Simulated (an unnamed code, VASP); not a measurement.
HfS2 in VASP and in the unnamed code

INCAR

```
SYSTEM = HfS2
PREC = Accurate
ENCUT = 400
EDIFF = 1E-6
ISMEAR = 0
SIGMA = 0.04
LREAL = .False.
LASPH = .True.
NELM = 120
ALGO = Normal
ISIF = 2
LWAVE = .False.
LCHARG = .True.
LDIPOL = .True.
IDIPOL = 3
DIPOL = 0.5 0.5 0.421
GGA = PS
LELF = .True.
LVHAR = .True.
LVACPOTAV = .True.
NBANDS = 43
GGA_COMPAT = .False.
NELMDL = -8
```

File KPOINTS:

```
regular mesh
0
Gamma
  6 6 1
  0 0 0
```

POSCAR

```
HfS2
1.0
    0.0000000000      6.3539955741      0.0000000000
   -5.5027215827     -3.1769977871      0.0000000000
    0.0000000000      0.0000000000     21.0800000000
S Hf
6 3
Direct
    0.6666670000      0.6666670000      0.3545798792
    0.3335958447      1.0001259508      0.3545798275
    1.0001316882      0.3335952273      0.3545798826
    0.3332874929      0.3333640393      0.4885340180
    1.0002090910      0.6669719172      0.4885338003
    0.6668955805      1.0000506127      0.4885334336
    0.3334632767      0.6667942817      0.4214008705
    0.0001308009      0.0001282675      0.4212645425
    0.6667966292      0.3334616182      0.4213090494
```

Input for the unnamed code:

```yaml
crystal:
  lattice:
    - [0.0, 6.3539955741, 0.0]
    - [-5.5027215827, -3.1769977871, 0.0]
    - [0.0, 0.0, 21.08]
  atoms:
    - { symbol: S, position: [0.666667, 0.666667, 0.3545798792] }
    - { symbol: S, position: [0.3335958447, 1.0001259508, 0.3545798275] }
    - { symbol: S, position: [1.0001316882, 0.3335952273, 0.3545798826] }
    - { symbol: Hf, position: [0.3334632767, 0.6667942817, 0.4214008705] }
    - { symbol: Hf, position: [0.0001308009, 0.0001282675, 0.4212645425] }
    - { symbol: Hf, position: [0.6667966292, 0.3334616182, 0.4213090494] }
    - { symbol: S, position: [0.3332874929, 0.3333640393, 0.488534018] }
    - { symbol: S, position: [1.000209091, 0.6669719172, 0.4885338003] }
    - { symbol: S, position: [0.6668955805, 1.0000506127, 0.4885334336] }
basis:
  ecutwfc: 420
kpoints:
  mp_grid: { grid: [6, 6, 1] }
hamiltonian:
  xc: pbesol
  pseudopotentials: { kind: paw, paw: { folder: soft_1 } }
scf:
  occupations: { method: gaussian, width: 0.04 }
  n_extra_bands: 9
  max_iter: 160
output:
  forces: true
  eigenvalues: true
  write_density: true
  write_potential: true
  elf: true
  volumetric_format: npy
efield:
  axis: 3
  dipole_correction: true
```

Alike in both runs: task single point; functional PBEsol; k mesh 6 × 6 × 1; occupations gaussian, width 0.04 eV; no spin polarisation.

|  | VASP | unnamed code |
| --- | --- | --- |
| version | VASP 6.6.1 | unnamed code |
| potentials or method | VASP PAW PBE potentials, release 64 (S, Hf_pv), cutoff 400 eV | scalar-relativistic, plane waves, PAW |
| valence electrons in the cell | 66 | 114 |

|  | VASP | unnamed code | unnamed code less VASP |
| --- | --- | --- | --- |
| gap on the k mesh at the Fermi level (eV) | 1.36 | 1.35 | -0.017 |
| least direct gap on the mesh (eV) | 1.80 | 1.79 | -0.009 |
| rms of the force components (eV/Å) | 0.039 | 0.033 | -0.0057 |

VASP's potentials were made for PBE, not for PBEsol, and the unnamed code warns of the same on its side. VASP's potentials hold 66 valence electrons a cell and the unnamed code's 114, so a difference there can come from the potentials and not from the codes. The unnamed code's warnings: structure snapped to symmetry.

Neither program's run includes spin-orbit coupling.

How long it took:

- unnamed code: 28 s of wall time on 4 threads of an Intel Xeon at 2.5 GHz (Skylake/Cascade Lake), started by `dft run input.yaml --threads 4 --pin off --max-ram 12288MiB --backend cpu --events-out ev --progress --plain --runs-dir out`.

Each time is that of a single run on a shared host, so it is rough. A run may also have computed things that aren't shown. The unnamed code was a development build. These times show the scale of the cost.
